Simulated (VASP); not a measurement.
# LiBiSe2 (R-3m) in VASP: further runs, part 2 of 3

VASP 6.6.1. Earlier steps stand in the parts before.

### 4 Relaxation of cell and atoms, PBEsol

This run uses another cell than the first one, of 24.57 Å³/atom.

The input, INCAR:

```
SYSTEM = LiBiSe2
PREC = Accurate ; ENCUT = 600
EDIFF = 1E-7 ; ISMEAR = -1
SIGMA = 0.02 ; LREAL = .False.
LASPH = .True. ; NELM = 80
ALGO = Normal ; ISIF = 3
LWAVE = .False. ; LCHARG = .False.
GGA = PS ; IBRION = 2
NSW = 80 ; EDIFFG = -0.005
```

The input, KPOINTS:

```
Automatic mesh
0
Gamma
  6 6 6
  0 0 0
```

The input, POSCAR:

```
LiBiSe2
1.0
    2.0698498512      1.1950283688      6.6217657026
   -2.0698498512      1.1950283688      6.6217657026
    0.0000000000     -2.3900567376      6.6217657026
Li Bi Se
1 1 2
Direct
    1.0000000000      0.0000000000      0.0000000000
    0.5000000000      0.5000000000      0.5000000000
    0.2550503263      0.2550503263      0.2550503263
    0.7449496737      0.7449496737      0.7449496737
```

Potentials or basis: VASP PAW PBE potentials, release 64 (Li_sv, Bi_d, Se).

Command:

```
> cat potpaw_PBE.64/Li_sv/POTCAR potpaw_PBE.64/Bi_d/POTCAR potpaw_PBE.64/Se/POTCAR > POTCAR
> mpirun -np 1 vasp_std > vasp.out
```

OUTCAR:

```text
SYSTEM = LiBiSe2
   PREC = Accurate
   ENCUT = 600
   EDIFF = 1E-7
   ISMEAR = -1
   LREAL = .False.
   LASPH = .True.
   NELM = 80
   ISIF = 3
   GGA = PS
   IBRION = 2
   NSW = 80
   EDIFFG = -0.005

 ion  position               nearest neighbor table
   1  0.000  0.000  0.000-
   2  0.500  0.500  0.500-   3 2.97   3 2.97   4 2.97   4 2.97   3 2.97   4 2.97
   3  0.255  0.255  0.255-   2 2.97   2 2.97   2 2.97
   4  0.745  0.745  0.745-   2 2.97   2 2.97   2 2.97

  LATTYP: Found a trigonal (rhomboedric) cell.
 ALAT       =     7.0398971746
 COS(alpha) =     0.8271079400

  Lattice vectors:

 A1 = (   2.0698498512,   1.1950283688,   6.6217657026)
 A2 = (  -2.0698498512,   1.1950283688,   6.6217657026)
 A3 = (   0.0000000000,  -2.3900567376,   6.6217657026)

Analysis of symmetry for initial positions (statically):
=====================================================================
 Subroutine PRICEL returns:
 Original cell was already a primitive cell.

 Routine SETGRP: Setting up the symmetry group for a
 trigonal (rhombohedral) supercell.

 Subroutine GETGRP returns: Found 12 space group operations
 (whereof 12 operations were pure point group operations)
 out of a pool of 12 trial point group operations.

The static configuration has the point symmetry D_3d.

Analysis of symmetry for dynamics (positions and initial velocities):
=====================================================================
 Subroutine PRICEL returns:
 Original cell was already a primitive cell.

 Routine SETGRP: Setting up the symmetry group for a
 trigonal (rhombohedral) supercell.

 Subroutine GETGRP returns: Found 12 space group operations
 (whereof 12 operations were pure point group operations)
 out of a pool of 12 trial point group operations.

The dynamic configuration has the point symmetry D_3d.

 Subroutine INISYM returns: Found 12 space group operations
 (whereof 12 operations are pure point group operations),
 and found     1 'primitive' translations

----------------------------------------------------------------------------------------

[... 99 lines left out ...]
   NSW    =     80    number of steps for IOM
   IBRION =      2    ionic relax: 0-MD 1-quasi-New 2-CG
   NFREE  =      1    steps in history (QN), initial steepest desc. (CG)
   ISIF   =      3    stress and relaxation
   ISYM   =      2    0-nonsym 1-usesym 2-fastsym
   POTIM  = 0.5000    time-step for ionic-motion
   TEBEG  =    0.0;   TEEND  =   0.0 temperature during run
   PSTRESS=    0.0 pullay stress
   NELECT =      30.0000    total number of electrons
   NUPDOWN=      -1.0000    fix difference up-down
   EMIN   =  10.00;   EMAX   =-10.00  energy-range for DOS
   EFERMI =   0.00;   METHOD = LEGACY
   ISMEAR =    -1;   SIGMA  =   0.02  broadening in eV -4-tet -1-fermi 0-gaus
   EFERMI_NEDOS =   21; number of points for ismear=-14 and -15
   IALGO  =     38    algorithm
   IMIX   =      4    mixing-type and parameters
     AMIX     =   0.40;   BMIX     =  1.00
     AMIX_MAG =   1.60;   BMIX_MAG =  1.00
  volume/ion in A,a.u.               =      24.57       165.80
  Fermi-wavevector in a.u.,A,eV,Ry     =   1.102304  2.083052 16.532074  1.215073
  Thomas-Fermi vector in A             =   2.238744
   LORBIT       =      0    0 simple, 1 ext, 2 COOP (PROOUT), +10 PAW based schemes
   GGA     = PS    functional components
   LHFCALC =     F    Hartree Fock is set to
   AEXX    =    0.0000 exact exchange contribution
   IVDW    =     0    specifies the selected vdW correction
   LEPSILON=     F    determine dielectric tensor
   LRPA    =     F    only Hartree local field effects (RPA)
 conjugate gradient relaxation of ions
 non-spin polarized calculation
  energy-cutoff  :      600.00
  volume of cell :       98.27
 maximum number of plane-waves:      3299
   NGX = 29   NGY = 29   NGZ = 29

--------------------------------------- Ionic step        1  -------------------------------------------

 number of electron      30.0000002 magnetization

 Free energy of the ion-electron system (eV)
  ---------------------------------------------------
  ext. energy  EPLUGINS =         0.00000000
  ---------------------------------------------------
  free energy    TOTEN  =       -16.86335167 eV

  energy without entropy =      -16.86335167  energy(sigma->0) =      -16.86335167

 E-fermi :   4.2785     XC(G=0):  -9.3598

 val. band max:        3.7361577931   @ k =   0.5000   0.5000   0.5000
 cond. band min:       4.6650235831   @ k =   0.5000   0.5000   0.5000
 fundamental gap:      0.9288657899
 Fermi energy:         4.2784690077

 k-point     1 :       0.0000    0.0000    0.0000
  band No.  band energies     occupation
      1     -41.4571      2.00000
      2     -19.0390      2.00000
      3     -19.0390      2.00000
      4     -19.0341      2.00000
      5     -19.0213      2.00000
      6     -19.0213      2.00000
[... 784 lines left out ...]
--------------------------------------- Ionic step        8  -------------------------------------------

 number of electron      30.0000001 magnetization

 Free energy of the ion-electron system (eV)
  ---------------------------------------------------
  ext. energy  EPLUGINS =         0.00000000
  ---------------------------------------------------
  free energy    TOTEN  =       -16.89397605 eV

  energy without entropy =      -16.89397605  energy(sigma->0) =      -16.89397605

 E-fermi :   4.7665     XC(G=0):  -9.5782

 val. band max:        4.3228906309   @ k =   0.5000   0.5000   0.5000
 cond. band min:       5.2106066261   @ k =   0.5000   0.5000   0.5000
 fundamental gap:      0.8877159952
 Fermi energy:         4.7664645194

 k-point     1 :       0.0000    0.0000    0.0000
  band No.  band energies     occupation
      1     -40.8909      2.00000
      2     -18.5845      2.00000
      3     -18.5845      2.00000
      4     -18.5774      2.00000
      5     -18.5636      2.00000
      6     -18.5636      2.00000
[... 550 lines left out ...]
  FREE ENERGIE OF THE ION-ELECTRON SYSTEM (eV)
  ---------------------------------------------------
  free  energy   TOTEN  =       -16.8939760455 eV

  energy  without entropy=      -16.8939760455  energy(sigma->0) =      -16.89397605

 reached required accuracy - stopping structural energy minimisation
```

CONTCAR:

```text
LiBiSe2
   1.00000000000000
     2.0407769001285097    1.1782430926715759    6.4879723552305215
    -2.0407769001285097    1.1782430926715759    6.4879723552305215
    -0.0000000000000000   -2.3564861853431518    6.4879723552305215
  Li              Bi              Se
     1     1     2
Direct
     0.0000000000000000    0.0000000000000000    0.0000000000000000
     0.5000000000000000    0.5000000000000000    0.5000000000000000
     0.2562104796809198    0.2562104796809198    0.2562104796809198
     0.7437895203190802    0.7437895203190802    0.7437895203190802

  0.00000000E+00  0.00000000E+00  0.00000000E+00
  0.00000000E+00  0.00000000E+00  0.00000000E+00
  0.00000000E+00  0.00000000E+00  0.00000000E+00
  0.00000000E+00  0.00000000E+00  0.00000000E+00
```

Wall time 14 min (1 thread of Intel Xeon Platinum 8488C (Sapphire Rapids), shared host); peak memory 0.48 GiB.

What came out:

| Item | Value |
| --- | --- |
| Free energy | -16.8940 eV |
| Relaxed volume | 23.40 Å³/atom |
| Relaxed cell | a = 6.903 Å, b = 6.903 Å, c = 6.903 Å, α = 34.39°, β = 34.39°, γ = 34.39° |
| Space group after relaxing (to 0.1 Å) | R-3m (No. 166) |
| Energy gained by relaxing | 7.7 meV/atom |
| Ionic steps | 8 |
| Pressure after relaxing | 0.0 GPa |
| Band gap on the k mesh | 0.89 eV |

Forces on the atoms (eV/Å):
```
Li   0.000  0.000  0.000
Bi   0.000  0.000  0.000
Se   0.000  0.000 -0.002
Se   0.000  0.000  0.002
```

Step by step:
```
step  energy change (eV)  largest force (eV/Å)  pressure (GPa)  volume (Å³)
   1              0.0000                0.1380           -2.21        98.27
   2             -0.0251                0.1912            0.62        93.54
   3             -0.0273                0.1155           -0.05        94.55
   4             -0.0284                0.0917           -0.04        94.36
   5             -0.0302                0.0201            0.00        93.79
   6             -0.0303                0.0016            0.01        93.65
   7             -0.0305                0.0003            0.00        93.63
   8             -0.0306                0.0022           -0.02        93.60
```

Final structure:
```
Li Bi Se
1.0
     2.04078    1.17824    6.48797
    -2.04078    1.17824    6.48797
     0.00000   -2.35649    6.48797
Li Bi Se
1 1 2
Direct
  0.00000 0.00000 0.00000
  0.50000 0.50000 0.50000
  0.25621 0.25621 0.25621
  0.74379 0.74379 0.74379
```

Levels at points of the mesh, in eV from the valence-band top:
| k point | band 12 | band 13 | band 14 | band 15 | band 16 | band 17 | band 18 | band 19 |
| --- | --- | --- | --- | --- | --- | --- | --- | --- |
| (0.00, 0.00, 0.00) | -1.41 | -1.39 | -1.08 | -1.08 | 1.25 | 2.03 | 2.03 | 5.73 |
| (0.50, 0.00, 0.00) | -2.81 | -2.76 | -1.71 | -1.17 | 1.78 | 3.44 | 3.78 | 5.01 |
| (0.50, 0.50, 0.00) | -3.01 | -2.32 | -0.98 | -0.92 | 1.34 | 2.39 | 2.81 | 3.85 |
| (0.50, 0.50, 0.50) | -1.61 | -0.89 | -0.89 | 0.00 | 0.89 | 2.24 | 2.24 | 4.75 |

Caveat: the cutoff is under 1.25 times the usual one of these potentials, so pressure, stress and relaxed cells hold a basis-set (Pulay) error; the PAW data sets were made with another functional, which shifts forces and pressure a little; spin-orbit coupling is left out, which moves the levels of the heavy elements.

(Continued in part 3 of 3.)
